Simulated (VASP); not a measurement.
**Sb: electric field gradients with PBEsol**

The system is Sb.

```
Sb
1.0
    -1.48466    1.48466    2.44648
     1.48466   -1.48466    2.44648
     1.48466    1.48466   -2.44648
Sb
1
Cartesian
  0.0000 0.0000 0.0000
```

| Property | Result |
| --- | --- |
| Program | VASP 6.6.1 |
| Task | electric field gradients |
| Functional | PBEsol |
| Potentials or basis | VASP PAW PBE potentials, release 64 (Sb) |
| Cutoff | 520 eV |
| k mesh | 13 × 13 × 15 |
| Occupations | fermi-dirac, width 0.03 eV |
| Spin | no spin polarisation |
| Dipole correction | no |
| Further INCAR settings | ALGO = Normal; EDIFF = 1e-08; NBANDS = 8; ISYM = 0 |

```
Pressure                                : 21.3 GPa
Band gap on the k mesh                  : zero (an odd number of electrons rules out a gap without spin polarisation)
Largest electric field gradient by atom : Sb +38.5 V/Å²
```

Stress tensor (GPa, compression positive):
```
22.47  0.24 -0.26
 0.24 22.47 -0.26
-0.26 -0.26 18.90
```

Levels at points of the mesh, in eV from the Fermi level:
| k point | band 1 | band 2 | band 3 | band 4 | band 5 | band 6 | band 7 |
| --- | --- | --- | --- | --- | --- | --- | --- |
| (0.00, 0.00, 0.00) | -14.95 | 6.87 | 7.08 | 7.09 | 10.32 | 10.42 | 11.32 |

Electric field gradients, principal values (V/Å²):
```tsv
atom	least	middle	greatest (by size)
1 Sb	-15.580	-22.877	38.457
```

Wall time 51 s on 1 thread of Intel(R) Xeon(R) 6975P-C (Granite Rapids), on a shared host, peak memory 0.32 GiB.

Caveat: the cell stands under pressure; without QUAD_EFG the Cq values of the log hold for a quadrupole moment of 1 mb, not for the nuclei; the PAW data sets were made with another functional, which shifts forces and pressure a little; spin-orbit coupling is left out, which moves the levels of the heavy elements; an odd number of electrons without spin polarisation forces a metal; a magnetic or distorted state may lie lower.
